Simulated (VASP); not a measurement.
# MoSeS in VASP: single point with PBEsol

Aim: the single point of MoSeS with PBEsol.

Everything below comes from runs of VASP 6.6.1. Logs are shortened: lines on timing, memory, paths and dates and some standing lists are left out, and cuts for length are marked.

### Step 1. The cell of the first run

The cell holds a slab with vacuum, 3 atoms: a = 3.235 Å, b = 3.235 Å, c = 24.600 Å, α = 90.00°, β = 90.00°, γ = 120.00°.

### Step 2. Single point, PBEsol

INCAR reads:

```
SYSTEM = MoSeS
ALGO = Normal
DIPOL = 0.5 0.5 0.369
EDIFF = 1E-6
ENCUT = 400
GGA = PS
GGA_COMPAT = .FALSE.
IDIPOL = 3
ISIF = 2
ISMEAR = 0
LASPH = .TRUE.
LCHARG = .TRUE.
LDIPOL = .TRUE.
LELF = .TRUE.
LREAL = .FALSE.
LVACPOTAV = .TRUE.
LVHAR = .TRUE.
LWAVE = .FALSE.
NBANDS = 20
NELM = 120
NELMDL = -8
PREC = Accurate
SIGMA = 0.04
```

KPOINTS reads:

```
k-points
0
G
  12 12 1
  0 0 0
```

POSCAR reads:

```
MoSeS
1.0
    3.2348856628      0.0000000000      0.0000000000
   -1.6174428314      2.8014931623      0.0000000000
    0.0000000000      0.0000000000     24.6000000000
S Mo Se
1 1 1
Direct
    0.6666666667      0.3333333333      0.3044578984
    0.3333333333      0.6666666667      0.3663861460
    0.6666666667      0.3333333333      0.4351433255
```

Potentials or basis: VASP PAW PBE potentials, release 64 (S, Mo_sv, Se).

Run with:

```
$ cat potpaw_PBE.64/S/POTCAR potpaw_PBE.64/Mo_sv/POTCAR potpaw_PBE.64/Se/POTCAR > POTCAR
$ mpirun -np 1 vasp_std > vasp.out
```

OUTCAR:

```text
SYSTEM = MoSeS
   EDIFF = 1E-6
   ENCUT = 400
   GGA = PS
   ISIF = 2
   ISMEAR = 0
   LASPH = .TRUE.
   LREAL = .FALSE.
   NELM = 120
   NELMDL = -8
   PREC = Accurate

 ion  position               nearest neighbor table
   1  0.667  0.333  0.304-   2 2.41   2 2.41   2 2.41
   2  0.333  0.667  0.366-   1 2.41   1 2.41   1 2.41   3 2.52   3 2.52   3 2.52
   3  0.667  0.333  0.435-   2 2.52   2 2.52   2 2.52

  LATTYP: Found a hexagonal cell.
 ALAT       =     3.2348856628
 C/A-ratio  =     7.6045964415

  Lattice vectors:

 A1 = (   3.2348856628,   0.0000000000,   0.0000000000)
 A2 = (  -1.6174428314,   2.8014931623,   0.0000000000)
 A3 = (   0.0000000000,   0.0000000000,  24.6000000000)

Analysis of symmetry for initial positions (statically):
=====================================================================
 Subroutine PRICEL returns:
 Original cell was already a primitive cell.

 Routine SETGRP: Setting up the symmetry group for a
 hexagonal supercell.

 Subroutine GETGRP returns: Found  6 space group operations
 (whereof  6 operations were pure point group operations)
 out of a pool of 24 trial point group operations.

The static configuration has the point symmetry C_3v.

Analysis of symmetry for dynamics (positions and initial velocities):
=====================================================================
 Subroutine PRICEL returns:
 Original cell was already a primitive cell.

 Routine SETGRP: Setting up the symmetry group for a
 hexagonal supercell.

 Subroutine GETGRP returns: Found  6 space group operations
 (whereof  6 operations were pure point group operations)
 out of a pool of 24 trial point group operations.

The dynamic configuration has the point symmetry C_3v.

 Subroutine INISYM returns: Found  6 space group operations
 (whereof  6 operations are pure point group operations),
 and found     1 'primitive' translations

----------------------------------------------------------------------------------------

                                     Primitive cell

  volume of cell :     222.9377

  direct lattice vectors                    reciprocal lattice vectors
     3.234885663  0.000000000  0.000000000     0.309129937  0.178476252  0.000000000
    -1.617442831  2.801493162  0.000000000     0.000000000  0.356952504  0.000000000
     0.000000000  0.000000000 24.600000000     0.000000000  0.000000000  0.040650407

  length of vectors
[... 80 lines left out ...]
   EDIFFG = 0.1E-04   stopping-criterion for IOM
   NSW    =      0    number of steps for IOM
   IBRION =     -1    ionic relax: 0-MD 1-quasi-New 2-CG
   NFREE  =      0    steps in history (QN), initial steepest desc. (CG)
   ISIF   =      2    stress and relaxation
   ISYM   =      2    0-nonsym 1-usesym 2-fastsym
   POTIM  = 0.5000    time-step for ionic-motion
   TEBEG  =    0.0;   TEEND  =   0.0 temperature during run
   PSTRESS=    0.0 pullay stress
   NELECT =      26.0000    total number of electrons
   NUPDOWN=      -1.0000    fix difference up-down
   EMIN   =  10.00;   EMAX   =-10.00  energy-range for DOS
   EFERMI =   0.00;   METHOD = LEGACY
   ISMEAR =     0;   SIGMA  =   0.04  broadening in eV -4-tet -1-fermi 0-gaus
   EFERMI_NEDOS =   21; number of points for ismear=-14 and -15
   IALGO  =     38    algorithm
   IMIX   =      4    mixing-type and parameters
     AMIX     =   0.40;   BMIX     =  1.00
     AMIX_MAG =   1.60;   BMIX_MAG =  1.00
  volume/ion in A,a.u.               =      74.31       501.49
  Fermi-wavevector in a.u.,A,eV,Ry     =   0.799843  1.511484  8.704311  0.639749
  Thomas-Fermi vector in A             =   1.907024
   LORBIT       =      0    0 simple, 1 ext, 2 COOP (PROOUT), +10 PAW based schemes
   GGA     = PS    functional components
   LHFCALC =     F    Hartree Fock is set to
   AEXX    =    0.0000 exact exchange contribution
   IVDW    =     0    specifies the selected vdW correction
   LEPSILON=     F    determine dielectric tensor
   LRPA    =     F    only Hartree local field effects (RPA)
 non-spin polarized calculation
 Gauss-broadening in eV      SIGMA  =   0.04
  energy-cutoff  :      400.00
  volume of cell :      222.94
 maximum number of plane-waves:      4075
 NGX is ok and might be reduce to    24
   NGX = 11   NGY = 11   NGZ = 81

 dipolmoment           0.000000      0.000000      0.000020 electrons x Angstroem

 number of electron      25.9999998 magnetization

 dipolmoment           0.000000      0.000000     -0.034836 electrons x Angstroem

 Free energy of the ion-electron system (eV)
  ---------------------------------------------------
  ext. energy  EPLUGINS =         0.00000000
  ---------------------------------------------------
  free energy    TOTEN  =       -22.47173992 eV

  energy without entropy =      -22.47173992  energy(sigma->0) =      -22.47173992

 E-fermi :  -2.2609     XC(G=0):  -3.1924

 val. band max:       -2.6303772536   @ k =   0.0000   0.0000   0.0000
 cond. band min:      -1.0285346703   @ k =   0.3333   0.3333   0.0000
 fundamental gap:      1.6018425833
 Fermi energy:        -2.2609480307

 k-point     1 :       0.0000    0.0000    0.0000
  band No.  band energies     occupation
      1     -63.3198      2.00000
      2     -37.5149      2.00000
      3     -37.3081      2.00000
      4     -37.3081      2.00000
      5     -16.8850      2.00000
      6     -15.5283      2.00000
[... 426 lines left out ...]
     19       4.5485      0.00000
     20       6.7990      0.00000

------------------------ aborting loop because EDIFF is reached ----------------------------------------

  FORCE on cell =-STRESS in cart. coord.  units (eV):
  Direction    XX          YY          ZZ          XY          YZ          ZX
  --------------------------------------------------------------------------------------
  -------------------------------------------------------------------------------------
  Total       -1.0479080     -1.0479080     -0.4611304      0.0000000      0.0000000      0.0000000
  in kB       -7.5309561     -7.5309561     -3.3139861      0.0000000      0.0000000      0.0000000
  external PRESSURE =      -6.1252995 kB  Pullay stress =       0.0000000 kB

 VOLUME and BASIS-vectors are now :
 -----------------------------------------------------------------------------
  energy-cutoff  :      400.00
  volume of cell :      222.94
      direct lattice vectors                 reciprocal lattice vectors
     3.234885663  0.000000000  0.000000000     0.309129937  0.178476252  0.000000000
    -1.617442831  2.801493162  0.000000000     0.000000000  0.356952504  0.000000000
     0.000000000  0.000000000 24.600000000     0.000000000  0.000000000  0.040650407

 POSITION                                       TOTAL-FORCE (eV/Angst)
 -----------------------------------------------------------------------------------
      1.61744      0.93383      7.48966         0.000000     -0.000000      0.163243
     -0.00000      1.86766      9.01310        -0.000000      0.000000     -0.105315
      1.61744      0.93383     10.70453         0.000000      0.000000     -0.057928
 -----------------------------------------------------------------------------------
    total drift:                                0.000000     -0.000000     -0.000355

  FREE ENERGIE OF THE ION-ELECTRON SYSTEM (eV)
  ---------------------------------------------------
  free  energy   TOTEN  =       -22.4717399168 eV

  energy  without entropy=      -22.4717399168  energy(sigma->0) =      -22.47173992

 vacuum level on the upper side and lower side of the slab         2.719         3.415
```

stdout:

```text
POSCAR found type information on POSCAR S MoSe
 POSCAR found :  3 types and       3 ions
 scaLAPACK will be used
 -----------------------------------------------------------------------------
|                                                                             |
[... 23 lines left out ...]
|     field-free region was found. Please increase the size of  your cell     |
|     in the dimension of the dipole correction to obtain accurate            |
|     workfunction values.                                                    |
|                                                                             |
 -----------------------------------------------------------------------------
```

It took 1.7 min on 1 thread of Intel Xeon 8259CL, shared host; peak memory 0.3 GiB.

Results:

```yaml
Free_energy: -22.4717 eV
Largest_force: 0.163 eV/Å
Band_gap_on_the_k_mesh: 1.60 eV
```

Forces in eV/Å, atoms in the order of the input:
```
S    0.000  0.000  0.163
Mo   0.000  0.000 -0.105
Se   0.000  0.000 -0.058
```

Levels at points of the mesh, in eV from the valence-band top:
```tsv
k point	band 11	band 12	band 13	band 14	band 15	band 16
(0.00, 0.00, 0.00)	-1.20	-1.20	0.00	2.87	2.87	3.24
(0.50, 0.00, 0.00)	-1.85	-0.73	-0.62	2.14	2.57	3.74
```

Caveat: the PAW data sets were made with another functional, which shifts forces and pressure a little.
